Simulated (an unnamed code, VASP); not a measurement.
TiAl3 in VASP and in the unnamed code

File INCAR:

```
SYSTEM = TiAl3
  PREC = Accurate
  ENCUT = 520
  EDIFF = 1E-6
  ISMEAR = 0
  SIGMA = 0.15
  LREAL = .False.
  LASPH = .True.
  NELM = 60
  ALGO = Fast
  ISIF = 2
  LWAVE = .False.
  LCHARG = .True.
  GGA = PE
  LELF = .True.
  LVHAR = .True.
  NBANDS = 31
```

File KPOINTS:

```
regular mesh
0
Gamma
  8 8 4
  0 0 0
```

Contents of POSCAR:

```
TiAl3
1.0
    3.9797267063      0.0000000000      0.0000000000
    0.0000000000      3.9797267063      0.0000000000
    0.0000000000      0.0000000000      7.9594534126
Ti Al
2 6
Direct
    0.0000000000      0.0000000000      0.5000000000
    0.0000000000      0.0000000000      0.0000000000
    0.5000000000      0.5000000000      0.0000000000
    0.5000000000      0.5000000000      0.5000000000
    0.5000000000      0.0000000000      0.2500000000
    0.5000000000      0.0000000000      0.7500000000
    0.0000000000      0.5000000000      0.2500000000
    0.0000000000      0.5000000000      0.7500000000
```

Input for the unnamed code:

```yaml
crystal:
  lattice:
    - [3.9797267063, 0.0, 0.0]
    - [0.0, 3.9797267063, 0.0]
    - [0.0, 0.0, 7.9594534126]
  atoms:
    - { symbol: Ti, position: [0.0, 0.0, 0.5] }
    - { symbol: Ti, position: [0.0, 0.0, 0.0] }
    - { symbol: Al, position: [0.5, 0.5, 0.0] }
    - { symbol: Al, position: [0.5, 0.5, 0.5] }
    - { symbol: Al, position: [0.5, 0.0, 0.25] }
    - { symbol: Al, position: [0.5, 0.0, 0.75] }
    - { symbol: Al, position: [0.0, 0.5, 0.25] }
    - { symbol: Al, position: [0.0, 0.5, 0.75] }
basis:
  ecutwfc: 420
kpoints:
  mp_grid: { grid: [8, 8, 4] }
hamiltonian:
  xc: pbe
scf:
  occupations: { method: gaussian, width: 0.15 }
output:
  forces: true
  stress: true
  eigenvalues: true
  write_density: true
  write_potential: true
  elf: true
  volumetric_format: npy
```

Alike in both runs: task single point; functional PBE; k mesh 8 × 8 × 4; occupations gaussian, width 0.15 eV; no spin polarisation.

```csv
,VASP,unnamed code
version,VASP 6.6.1,unnamed code
potentials or method,"VASP PAW PBE potentials, release 64 (Ti_sv, Al), cutoff 520 eV","scalar-relativistic, plane waves, PAW"
valence electrons in the cell,42,42
```

```tsv
	VASP	unnamed code	unnamed code less VASP
gap on the k mesh at the Fermi level (eV)	none	none	-
pressure (GPa)	0.0	0.0	+0.02
```

A gap of «none» marks a metal or a gap that the smearing closes.

Cost of the runs:

|  | VASP | unnamed code |
| --- | --- | --- |
| wall time | not given | 4.9 s |
| run on | 1 core | 2 threads |
| processor | AMD EPYC 7R13 | Arm Neoverse V2 |
| launch command | `mpirun -np 1 vasp_std > vasp.out` | `dft run input.yaml --threads 2 --pin off --max-ram 5120MiB --backend cpu --events-out ev --progress --plain --runs-dir out` |

Each time is that of a single run on a host shared with other jobs, which can slow it. A time includes anything else that the run computed. The unnamed code was a development build. These times show the scale of the cost.
